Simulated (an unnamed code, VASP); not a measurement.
## One calculation of ScPt, two programs

The input INCAR:

```
SYSTEM = ScPt
ALGO = Normal ; EDIFF = 1E-8
ENCUT = 520 ; GGA = CA
ISIF = 2 ; ISMEAR = -1
LASPH = .TRUE. ; LCHARG = .FALSE.
LEFG = .TRUE. ; LREAL = .FALSE.
LWAVE = .FALSE. ; NBANDS = 18
NELM = 80 ; PREC = Accurate
SIGMA = 0.05
```

File KPOINTS:

```
k-points
0
G
  10 10 10
  0 0 0
```

The input POSCAR:

```
ScPt
1.0
    3.2700000000     -0.0327000000     -0.0327000000
   -0.0327000000      3.2700000000     -0.0327000000
   -0.0327000000     -0.0327000000      3.2700000000
Sc Pt
1 1
Direct
    0.5000000000      0.5000000000      0.5000000000
    0.0000000000      0.0000000000      0.0000000000
```

Input for the unnamed code:

```yaml
crystal:
  lattice:
    - [3.27, -0.0327, -0.0327]
    - [-0.0327, 3.27, -0.0327]
    - [-0.0327, -0.0327, 3.27]
  atoms:
    - { symbol: Sc, position: [0.5, 0.5, 0.5] }
    - { symbol: Pt, position: [0.0, 0.0, 0.0] }
kpoints:
  mp_grid: { grid: [10, 10, 10] }
scf:
  occupations: { method: fermi_dirac, width: 0.05 }
hamiltonian:
  xc: lda
  pseudopotentials: { kind: all_electron, datasets: crystal }
output:
  forces: true
  stress: true
  eigenvalues: true
  efg: { contact_densities: true }
```

Change from the starting cell: equal xy, yz and zx shear strains of -2 %, crystal datasets.

Alike in both runs: task electric field gradients; functional LDA; k mesh 10 × 10 × 10; occupations fermi-dirac, width 0.05 eV; no spin polarisation.

```csv
,VASP,unnamed code
version,VASP 6.6.1,unnamed code
potentials or method,"VASP PAW LDA potentials, release 64 (Sc_sv, Pt), cutoff 520 eV","all-electron PAW with datasets made for the crystal, scalar-relativistic"
```

The unnamed code gave:

```
pressure (GPa)                                                : -5.3
traceless stress, the component that is largest in VASP (GPa) : 1.04
size of Vzz on the site where it differs most (V/Å²)          : 38.6
```

What did VASP give for the same quantities?

Pressure (GPa): -4.7; traceless stress, the component that is largest in VASP (GPa): 1.08; size of Vzz on the site where it differs most (V/Å²): 24.2.

LDA's correlation is that of Perdew and Zunger in VASP and of Perdew and Wang (1992) in the unnamed code. The unnamed code ran all-electron here, and VASP with PAW potentials.

Spin-orbit coupling is off throughout.

Time and hardware:

|  | unnamed code | VASP |
| --- | --- | --- |
| wall time | 12 s | not given |
| run on | 1 thread | 1 core |
| processor | Intel Xeon 6975P-C (Granite Rapids) | AMD EPYC 9R45 (Zen 5) |
| launch command | `dft run input.yaml --threads 1 --pin off --max-ram 3072MiB --backend cpu --events-out ev --progress --plain --runs-dir out` | `mpirun -np 1 vasp_std > vasp.out` |

Each time is that of a single run on a host shared with other jobs, which can slow it. A run may also have computed things that aren't shown. The unnamed code was a development build.
